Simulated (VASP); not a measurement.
Input of a VASP 6.6.1 run:

Contents of INCAR:

```
SYSTEM = TlHg3S2
PREC = Accurate ; ENCUT = 500
EDIFF = 1E-6 ; ISMEAR = 0
SIGMA = 0.15 ; LREAL = .False.
LASPH = .True. ; NELM = 120
ALGO = Normal ; ISIF = 2
LWAVE = .False. ; LCHARG = .True.
GGA = PE ; LELF = .True.
LVHAR = .True. ; NBANDS = 40
GGA_COMPAT = .False.
```

KPOINTS

```
Automatic mesh
0
Gamma
  3 3 2
  0 0 0
```

Contents of POSCAR:

```
TlHg3S2
1.0
    4.2012054480      0.0000000000      0.0000000000
    0.0000000000      4.2012054480      0.0000000000
    0.0000000000      0.0000000000      9.2568406072
Tl Hg S
1 3 2
Direct
    0.5000000000      0.5000000000      0.5000000000
    0.0000000000      0.0000000000      0.0000000000
    0.5000000000      0.0000000000      0.2668051767
    0.0000000000      0.5000000000      0.7331948233
    0.5000000000      0.0000000000      0.8197739477
    0.0000000000      0.5000000000      0.1802260523
```

Potentials or basis: VASP PAW PBE potentials, release 64 (Tl_d, Hg, S).

Command:

```bash
$ cat potpaw_PBE.64/Tl_d/POTCAR potpaw_PBE.64/Hg/POTCAR potpaw_PBE.64/S/POTCAR > POTCAR
$ mpirun -np 1 vasp_std > vasp.out
```

(1) Predict the pressure.

(2) Predict the band gap on the k mesh.

(3) Estimate the largest force.

Results:

(1) 0.2 GPa.

(2) zero (an odd number of electrons rules out a gap without spin polarisation).

(3) 0.013 eV/Å.

Caveat: the k points lie up to 0.50 Å⁻¹ apart, too coarse for converged energies and pressures of a metal; spin-orbit coupling is left out, which moves the levels of the heavy elements.

Timing: the PBE single point behind this (6 atoms in its input) took 47 s of wall time on one MPI rank of Intel Xeon (Emerald Rapids). The host was shared with other jobs.
